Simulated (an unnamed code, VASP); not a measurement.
**One calculation of Na, two programs**

The input INCAR:

```
  PREC = Accurate
  ENCUT = 520
  EDIFF = 1E-7
  ISMEAR = 0
  SIGMA = 0.05
  LREAL = False
  LASPH = True
  NELM = 60
  ALGO = Fast
  ISIF = 2
  LWAVE = False
  LCHARG = True
  GGA = PE
  LELF = True
  LVHAR = True
  NBANDS = 38
```

The input KPOINTS:

```
Automatic mesh
0
Gamma
  6 6 6
```

POSCAR

```
Na
1.0
    7.1162928883      0.0000000000      0.0000000000
    0.0000000000      7.1162928883      0.0000000000
    0.0000000000      0.0000000000      7.1162928883
Na
8
Direct
    0.0000000000      0.0000000000      0.0000000000
    0.5000000000      0.2500000000      0.0000000000
    0.5000000000      0.7500000000      0.0000000000
    0.0000000000      0.5000000000      0.2500000000
    0.2500000000      0.0000000000      0.5000000000
    0.7500000000      0.0000000000      0.5000000000
    0.5000000000      0.5000000000      0.5000000000
    0.0000000000      0.5000000000      0.7500000000
```

Input for the unnamed code:

```yaml
crystal:
  lattice:
    - [7.1162928883, 0.0, 0.0]
    - [0.0, 7.1162928883, 0.0]
    - [0.0, 0.0, 7.1162928883]
  atoms:
    - { symbol: Na, position: [0.0, 0.0, 0.0] }
    - { symbol: Na, position: [0.5, 0.25, 0.0] }
    - { symbol: Na, position: [0.5, 0.75, 0.0] }
    - { symbol: Na, position: [0.0, 0.5, 0.25] }
    - { symbol: Na, position: [0.25, 0.0, 0.5] }
    - { symbol: Na, position: [0.75, 0.0, 0.5] }
    - { symbol: Na, position: [0.5, 0.5, 0.5] }
    - { symbol: Na, position: [0.0, 0.5, 0.75] }
basis:
  ecutwfc: 420
  fft_grid_basis: typed
kpoints:
  mp_grid: { grid: [6, 6, 6] }
hamiltonian:
  xc: pbe
  pseudopotentials: { kind: paw }
scf:
  occupations: { method: gaussian, width: 0.05 }
output:
  forces: true
  stress: true
  eigenvalues: true
  bader: true
  write_density: true
  volumetric_format: npy
  elf: true
```

Alike in both runs: task single point; functional PBE; k mesh 6 × 6 × 6; occupations gaussian, width 0.05 eV; no spin polarisation.

|  | VASP | unnamed code |
| --- | --- | --- |
| version | VASP 6.6.1 | unnamed code |
| potentials or method | VASP PAW PBE potentials, release 64 (Na_pv) | scalar-relativistic, plane waves, PAW |
| plane-wave cutoff (eV) | 520 | 420 |
| valence electrons in the cell | 56 | 72 |

```csv
,VASP,unnamed code,unnamed code less VASP
gap on the k mesh at the Fermi level (eV),none,none,-
pressure (GPa),-1.0,-1.0,+0.01
```

A gap of «none» marks a metal or a gap that the smearing closes. VASP's potentials hold 56 valence electrons a cell and the unnamed code's 72, so a difference there can come from the potentials and not from the codes.

How long it took:

- unnamed code: 35 s of wall time on 2 threads of an Intel Xeon at 2.7 GHz, started by `dft run input.yaml --threads 2 --pin off --max-ram 4096MiB --backend cpu --events-out ev --progress --plain --runs-dir out`.

Each time is that of a single run on a shared host, so it is rough. A run may also have computed things that aren't shown. The unnamed code was a development build. These times show the scale of the cost.
